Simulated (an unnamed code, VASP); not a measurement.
## Al4SbP3 in VASP and in the unnamed code

Contents of POSCAR:

```
Al4SbP3
1.0
    3.9154047078      0.0000000000      0.0000000000
    0.0000000000      3.9154047078      0.0000000000
    0.0000000000      0.0000000000     11.0524601619
P Al Sb
3 4 1
Direct
    0.0000000000      0.0000000000      0.2350240480
    0.5000000000      0.5000000000      0.0000000000
    0.0000000000      0.0000000000      0.7649759520
    0.0000000000      0.5000000000      0.1173674920
    0.5000000000      0.0000000000      0.8826325080
    0.0000000000      0.5000000000      0.6470439371
    0.5000000000      0.0000000000      0.3529560629
    0.5000000000      0.5000000000      0.5000000000
```

INCAR.step1

```
SYSTEM = Al4SbP3
PREC     = Accurate       ! precision mode
ENCUT    = 520            ! plane-wave cutoff, eV
ISMEAR   = 0              ! smearing method
SIGMA    = 0.01           ! smearing width, eV
LREAL    = .FALSE.        ! projectors in reciprocal space
LASPH    = .TRUE.         ! aspherical terms in the spheres
NELM     = 100            ! most SCF steps
NBANDS   = 26             ! bands
GGA      = PE             ! functional
ALGO     = Normal         ! electronic algorithm
EDIFF    = 1E-4           ! SCF threshold, eV
LWAVE    = .TRUE.         ! write WAVECAR
LCHARG   = .FALSE.        ! write CHGCAR
```

INCAR.step2

```
SYSTEM = Al4SbP3
PREC     = Accurate       ! precision mode
ENCUT    = 520            ! plane-wave cutoff, eV
EDIFF    = 1E-6           ! SCF threshold, eV
ISMEAR   = 0              ! smearing method
SIGMA    = 0.01           ! smearing width, eV
LREAL    = .FALSE.        ! projectors in reciprocal space
LASPH    = .TRUE.         ! aspherical terms in the spheres
NELM     = 100            ! most SCF steps
ALGO     = Normal         ! electronic algorithm
ISIF     = 2              ! what is computed and relaxed
LWAVE    = .FALSE.        ! write WAVECAR
LCHARG   = .FALSE.        ! write CHGCAR
METAGGA  = R2SCAN         ! meta-GGA
LMIXTAU  = .TRUE.       
NBANDS   = 26             ! bands
ISTART   = 1
```

KPOINTS

```
Automatic mesh
0
G
  6 6 2
  0 0 0
```

Input for the unnamed code:

```yaml
crystal:
  lattice:
    - [3.9154047078, 0.0, 0.0]
    - [0.0, 3.9154047078, 0.0]
    - [0.0, 0.0, 11.0524601619]
  atoms:
    - { symbol: P, position: [0.0, 0.0, 0.235024048] }
    - { symbol: Al, position: [0.0, 0.5, 0.117367492] }
    - { symbol: P, position: [0.5, 0.5, 0.0] }
    - { symbol: Al, position: [0.5, 0.0, 0.882632508] }
    - { symbol: P, position: [0.0, 0.0, 0.764975952] }
    - { symbol: Al, position: [0.0, 0.5, 0.6470439371] }
    - { symbol: Sb, position: [0.5, 0.5, 0.5] }
    - { symbol: Al, position: [0.5, 0.0, 0.3529560629] }
kpoints:
  mp_grid: { grid: [6, 6, 2] }
hamiltonian:
  xc: r2scan
scf:
  occupations: { method: fixed }
  n_extra_bands: 6
output:
  forces: true
  stress: true
  eigenvalues: true
```

Alike in both runs: task single point; functional r2SCAN; k mesh 6 × 6 × 2; no spin polarisation.

|  | VASP | unnamed code |
| --- | --- | --- |
| version | VASP 6.6.1 | unnamed code |
| potentials or method | VASP PAW PBE potentials, release 64 (P, Al, Sb) | plane waves, PAW |
| plane-wave cutoff (eV) | 520 | 500 |
| occupations | gaussian, width 0.01 eV | fixed |
| valence electrons in the cell | 32 | 42 |

The unnamed code gave:

| Item | Value |
| --- | --- |
| gap on the k mesh at the Fermi level (eV) | 0.84 |
| pressure (GPa) | 5.6 |
| rms of the force components (eV/Å) | 0.026 |

Problem. What did VASP give for the same quantities?

Solution. gap on the k mesh at the Fermi level (eV): 0.83; pressure (GPa): 5.5; rms of the force components (eV/Å): 0.045.

VASP's potentials were made for PBE, not for r2SCAN. VASP's potentials hold 32 valence electrons a cell and the unnamed code's 42, so a difference there can come from the potentials and not from the codes.

Neither program's run includes spin-orbit coupling.

Run times:

- unnamed code: 8.7 s of wall time on 2 threads of an Arm Neoverse V2, started by `dft run input.yaml --threads 2 --pin off --max-ram 3686MiB --backend cpu --events-out ev --progress --plain --runs-dir out`.

Each time is that of a single run on a shared host, so it is rough. A run may also have computed things that aren't shown. The unnamed code was a development build. These times show the scale of the cost.
